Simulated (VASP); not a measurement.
# InP (P1) in VASP: single point with r2SCAN

Aim: the single point of InP with r2SCAN.

Everything below comes from runs of VASP 6.6.1. Logs are shortened: lines on timing, memory, paths and dates and some standing lists are left out, and cuts for length are marked.

### 1 The cell of the first run

The typed cell holds 16 atoms: a = 6.827 Å, b = 6.827 Å, c = 6.827 Å, α = 90.00°, β = 90.00°, γ = 90.00°.

### 2 Single point, r2SCAN

File POSCAR:

```
InP
1.0
    6.8268301118      0.0000000000      0.0000000000
    0.0000000000      6.8268301118      0.0000000000
    0.0000000000      0.0000000000      6.8268301118
In P
8 8
Direct
   -0.0002663022      0.0001549768     -0.0193348886
    0.0024627828      0.0040736329      0.4893887713
   -0.0077088486      0.4963573056      0.0060667981
    0.0033358088      0.5020581945      0.4980075590
    0.4980216212     -0.0017590887      0.0068265944
    0.4987043685      0.0022077596      0.4949335116
    0.5072415665      0.5015857937      0.0212384075
    0.5005796166      0.4996803706      0.5160099112
    0.2505789615      0.2376256584      0.2500777040
    0.2424423888      0.2592411077      0.7444150384
    0.2495554997      0.7646182657      0.2208301621
    0.2686462047      0.7281394027      0.7437321446
    0.7387740602      0.2482579722      0.2259356062
    0.7386278723      0.2547980500      0.7448807011
    0.7295356583      0.7274872699      0.2674342220
    0.7730526340      0.7636740500      0.7539964985
```

File INCAR.step1:

```
SYSTEM = InP
PREC = Accurate
ENCUT = 520
ISMEAR = -1
SIGMA = 0.086
LREAL = Auto
LASPH = .TRUE.
NELM = 80
NBANDS = 86
GGA = PE
ALGO = Normal
EDIFF = 1E-4
LWAVE = .TRUE.
LCHARG = .FALSE.
```

File INCAR.step2:

```
SYSTEM = InP
PREC = Accurate
ENCUT = 520
EDIFF = 1E-6
ISMEAR = -1
SIGMA = 0.086
LREAL = Auto
LASPH = .TRUE.
NELM = 80
ALGO = Normal
ISIF = 2
LWAVE = .FALSE.
LCHARG = .FALSE.
METAGGA = R2SCAN
LMIXTAU = .TRUE.
NBANDS = 86
ISTART = 1
```

File KPOINTS:

```
Automatic mesh
0
G
  2 2 2
  0 0 0
```

Potentials or basis: VASP PAW PBE potentials, release 64 (In_d, P).

Run with:

```
$ cat potpaw_PBE.64/In_d/POTCAR potpaw_PBE.64/P/POTCAR > POTCAR
$ cp INCAR.step1 INCAR
$ mpirun -np 1 vasp_std > vasp.out
$ cp INCAR.step2 INCAR
$ mpirun -np 1 vasp_std > vasp.out
```

OUTCAR:

```text
SYSTEM = InP
   PREC = Accurate
   ENCUT = 520
   EDIFF = 1E-6
   ISMEAR = -1
   LREAL = Auto
   LASPH = .TRUE.
   NELM = 80
   ISIF = 2
   METAGGA = R2SCAN
   ISTART = 1

 ion  position               nearest neighbor table
   1  1.000  0.000  0.981-  16 2.72  11 2.86  10 2.91  14 2.96  13 2.97   9 2.99  12 3.07  15 3.27
                             2 3.35   3 3.39   5 3.41   5 3.43   3 3.44   2 3.47
   2  0.002  0.004  0.489-   9 2.84  16 2.90  10 2.96  11 2.98  14 3.04  13 3.04  15 3.05  12 3.14
                             1 3.35   6 3.39   4 3.40   4 3.43   6 3.44   1 3.47
   3  0.992  0.496  0.006-  13 2.85  16 2.92  11 2.93  10 2.95  15 2.98  14 2.98   9 3.00  12 3.04
                             7 3.31   4 3.36   1 3.39   1 3.44   4 3.47   7 3.52
   4  0.003  0.502  0.498-  10 2.87  15 2.89  12 2.91  16 2.95  14 2.99   9 3.00  11 3.10  13 3.12
                             3 3.36   8 3.40   2 3.40   2 3.43   8 3.43   3 3.47
   5  0.498  0.998  0.007-  11 2.75  13 2.80   9 2.88  14 2.99  16 3.01  12 3.01  15 3.01  10 3.07
                             6 3.33   7 3.39   1 3.41   1 3.43   7 3.44   6 3.49
   6  0.499  0.002  0.495-   9 2.87  15 2.90  14 2.93  12 2.98  13 2.98  11 3.00  10 3.01  16 3.05
                             5 3.33   2 3.39   8 3.40   8 3.43   2 3.44   5 3.49
   7  0.507  0.502  0.021-  13 2.73  15 2.74  11 2.86  12 2.94   9 2.96  14 2.98  10 3.09  16 3.13
                             3 3.31   8 3.38   5 3.39   5 3.44   8 3.45   3 3.52
   8  0.501  0.500  0.516-  12 2.71  15 2.78  14 2.81  10 2.87  16 3.06   9 3.07  13 3.08  11 3.20
                             7 3.38   4 3.40   6 3.40   6 3.43   4 3.43   7 3.45
   9  0.251  0.238  0.250-   2 2.84   6 2.87   5 2.88   7 2.96   1 2.99   4 3.00   3 3.00   8 3.07
[... 11 lines left out ...]
  15  0.730  0.727  0.267-   7 2.74   8 2.78   4 2.89   6 2.90   3 2.98   5 3.01   2 3.05   1 3.27

  16  0.773  0.764  0.754-   1 2.72   2 2.90   3 2.92   4 2.95   5 3.01   6 3.05   8 3.06   7 3.13

  LATTYP: Found a simple cubic cell.
 ALAT       =     6.8268301118

  Lattice vectors:

 A1 = (   6.8268301118,   0.0000000000,   0.0000000000)
 A2 = (   0.0000000000,   6.8268301118,   0.0000000000)
 A3 = (   0.0000000000,   0.0000000000,   6.8268301118)

Analysis of symmetry for initial positions (statically):
=====================================================================
 Subroutine PRICEL returns:
 Original cell was already a primitive cell.

 Routine SETGRP: Setting up the symmetry group for a
 simple cubic supercell.

 Subroutine GETGRP returns: Found  1 space group operations
 (whereof  1 operations were pure point group operations)
 out of a pool of 48 trial point group operations.

The static configuration has the point symmetry C_1 .

Analysis of symmetry for dynamics (positions and initial velocities):
=====================================================================
 Subroutine PRICEL returns:
[... 132 lines left out ...]
   NUPDOWN=      -1.0000    fix difference up-down
   EMIN   =  10.00;   EMAX   =-10.00  energy-range for DOS
   EFERMI =   0.00;   METHOD = LEGACY
   ISMEAR =    -1;   SIGMA  =   0.09  broadening in eV -4-tet -1-fermi 0-gaus
   EFERMI_NEDOS =   21; number of points for ismear=-14 and -15
   IALGO  =     38    algorithm
   IMIX   =      4    mixing-type and parameters
     AMIX     =   0.40;   BMIX     =  1.00
     AMIX_MAG =   1.60;   BMIX_MAG =  1.00
  volume/ion in A,a.u.               =      19.89       134.19
  Fermi-wavevector in a.u.,A,eV,Ry     =   1.256927  2.375247 21.495359  1.579864
  Thomas-Fermi vector in A             =   2.390611
   LORBIT       =      0    0 simple, 1 ext, 2 COOP (PROOUT), +10 PAW based schemes
   METAGGA = R2SCAN    functional components
   LHFCALC =     F    Hartree Fock is set to
   AEXX    =    0.0000 exact exchange contribution
   IVDW    =     0    specifies the selected vdW correction
   LEPSILON=     F    determine dielectric tensor
   LRPA    =     F    only Hartree local field effects (RPA)
 non-spin polarized calculation
  energy-cutoff  :      520.00
  volume of cell :      318.17
 maximum number of plane-waves:      8601
 NGX is ok and might be reduce to    54
   NGX = 25   NGY = 25   NGZ = 25

 number of electron     144.0000009 magnetization

 Free energy of the ion-electron system (eV)
  ---------------------------------------------------
  ext. energy  EPLUGINS =         0.00000000
  ---------------------------------------------------
  free energy    TOTEN  =      -246.05533455 eV

  energy without entropy =     -245.75688266  energy(sigma->0) =     -245.90610861

 E-fermi :   8.1749     XC(G=0): -11.5003

 val. band max:        8.1694283797   @ k =   0.0000   0.5000   0.5000
 cond. band min:       8.1809417397   @ k =   0.0000   0.0000   0.5000
 fundamental gap:      0.0115133600
 Fermi energy:         8.1748975020

 k-point     1 :       0.0000    0.0000    0.0000
  band No.  band energies     occupation
      1      -7.1643      2.00000
      2      -7.1528      2.00000
      3      -7.1484      2.00000
      4      -7.0332      2.00000
      5      -7.0228      2.00000
      6      -7.0008      2.00000
[... 685 lines left out ...]
     83      12.4523      0.00000
     84      12.4965      0.00000
 [bands above 84 left out]

------------------------ aborting loop because EDIFF is reached ----------------------------------------

  FORCE on cell =-STRESS in cart. coord.  units (eV):
  Direction    XX          YY          ZZ          XY          YZ          ZX
  --------------------------------------------------------------------------------------
  -------------------------------------------------------------------------------------
  Total        3.6048167      3.5337722      2.5335672      0.3742406      0.2506951      0.2730200
  in kB       18.1525013     17.7947481     12.7580921      1.8845351      1.2624061      1.3748259
  external PRESSURE =      16.2351138 kB  Pullay stress =       0.0000000 kB

 VOLUME and BASIS-vectors are now :
 -----------------------------------------------------------------------------
  energy-cutoff  :      520.00
  volume of cell :      318.17
      direct lattice vectors                 reciprocal lattice vectors
     6.826830112  0.000000000  0.000000000     0.146480868  0.000000000  0.000000000
     0.000000000  6.826830112  0.000000000     0.000000000  0.146480868  0.000000000
     0.000000000  0.000000000  6.826830112     0.000000000  0.000000000  0.146480868

 POSITION                                       TOTAL-FORCE (eV/Angst)
 -----------------------------------------------------------------------------------
      6.82501      0.00106      6.69483         0.025851     -0.075908      0.205628
      0.01681      0.02781      3.34097        -0.093765     -0.175303     -0.105230
      6.77420      3.38855      0.04142         0.203383      0.147988     -0.201548
      0.02277      3.42747      3.39981        -0.047455      0.164622      0.054444
      3.39991      6.81482      0.04660         0.150257     -0.045635     -0.325718
      3.40457      0.01507      3.37883         0.029067     -0.172648      0.146916
[... 8 lines left out ...]
      4.98042      4.96643      1.82573        -0.334449     -0.243122      0.861604
      5.27750      5.21347      5.14741         0.704778      0.455146      0.784064
 -----------------------------------------------------------------------------------
    total drift:                                0.020786      0.008704     -0.033678

  FREE ENERGIE OF THE ION-ELECTRON SYSTEM (eV)
  ---------------------------------------------------
  free  energy   TOTEN  =      -246.0553345537 eV

  energy  without entropy=     -245.7568826622  energy(sigma->0) =     -245.90610861
```

OSZICAR.step1:

```text
N       E                     dE             d eps       ncg     rms          rms(c)
DAV:   1     0.166395988712E+04    0.16640E+04   -0.61854E+04  1376   0.210E+03
DAV:   2     0.240343546060E+03   -0.14236E+04   -0.13909E+04  1376   0.585E+02
DAV:   3    -0.332854503135E+02   -0.27363E+03   -0.25961E+03  1538   0.240E+02
DAV:   4    -0.579055748962E+02   -0.24620E+02   -0.23613E+02  1770   0.695E+01
DAV:   5    -0.587768528240E+02   -0.87128E+00   -0.85398E+00  1944   0.123E+01    0.141E+01
DAV:   6    -0.574790624648E+02    0.12978E+01   -0.37137E+00  1804   0.142E+01    0.667E+00
DAV:   7    -0.574530286387E+02    0.26034E-01   -0.71987E-01  1976   0.364E+00    0.245E+00
DAV:   8    -0.574363893135E+02    0.16639E-01   -0.11913E-01  1872   0.174E+00    0.103E+00
DAV:   9    -0.574293510479E+02    0.70383E-02   -0.25244E-02  1664   0.988E-01    0.483E-01
DAV:  10    -0.574294814197E+02   -0.13037E-03   -0.67663E-03  1792   0.435E-01    0.372E-01
DAV:  11    -0.574295255775E+02   -0.44158E-04   -0.16547E-03  1432   0.149E-01    0.236E-01
DAV:  12    -0.574295179923E+02    0.75853E-05   -0.47449E-04  1168   0.125E-01
   1 F= -.57429518E+02 E0= -.57277834E+02  d E =-.303367E+00
```

It took 34 min on 1 thread of AMD EPYC 7R43 (Zen 3), shared host; peak memory 0.44 GiB.

What came out:

| Quantity | Value |
| --- | --- |
| Free energy | -246.0553 eV |
| Pressure | 1.6 GPa |
| Largest force | 1.148 eV/Å |
| Band gap on the k mesh | zero (band 72 reaches 8.89 eV, above the bottom of band 73 at 8.04 eV) |

Forces on the atoms (eV/Å):
```
In   0.026 -0.076  0.206
In  -0.094 -0.175 -0.105
In   0.203  0.148 -0.202
In  -0.047  0.165  0.054
In   0.150 -0.046 -0.326
In   0.029 -0.173  0.147
In  -0.369  0.084 -0.346
In   0.164  0.057 -0.138
P    0.227  0.288  0.600
P   -0.577 -0.339  0.565
P   -0.541  0.306 -0.497
P    0.800 -0.363 -0.486
P    0.174 -0.615 -0.604
P   -0.515  0.528 -0.514
P   -0.334 -0.243  0.862
P    0.705  0.455  0.784
```

Stress tensor (GPa, compression positive):
```
1.82 0.19 0.14
0.19 1.78 0.13
0.14 0.13 1.28
```

Levels at points of the mesh, in eV from the Fermi level:
```
           k point  band 69  band 70  band 71  band 72  band 73  band 74  band 75  band 76
(0.00, 0.00, 0.00)    -0.30    -0.18    -0.12     0.72     0.73     0.76     0.90     0.93
(0.50, 0.00, 0.00)    -0.35    -0.26    -0.16    -0.14     0.01     0.08     0.85     0.92
(0.00, 0.50, 0.00)    -0.41    -0.27    -0.26    -0.19    -0.14    -0.05     0.85     0.89
(0.00, 0.00, 0.50)    -0.33    -0.27    -0.27    -0.25    -0.12     0.01     0.79     1.02
(0.50, 0.50, 0.00)    -0.43    -0.19    -0.12    -0.03     0.16     0.23     0.38     0.50
(0.00, 0.50, 0.50)    -0.38    -0.24    -0.10    -0.01     0.16     0.21     0.38     0.44
(0.50, 0.00, 0.50)    -0.38    -0.26    -0.23     0.02     0.10     0.21     0.51     0.55
(0.50, 0.50, 0.50)    -2.43    -2.40    -2.34    -2.24     1.57     1.65     1.85     1.94
```

Caveat: the k points lie up to 0.46 Å⁻¹ apart; the PAW data sets were made with another functional, which shifts forces and pressure a little; spin-orbit coupling is left out, which moves the levels of the heavy elements.
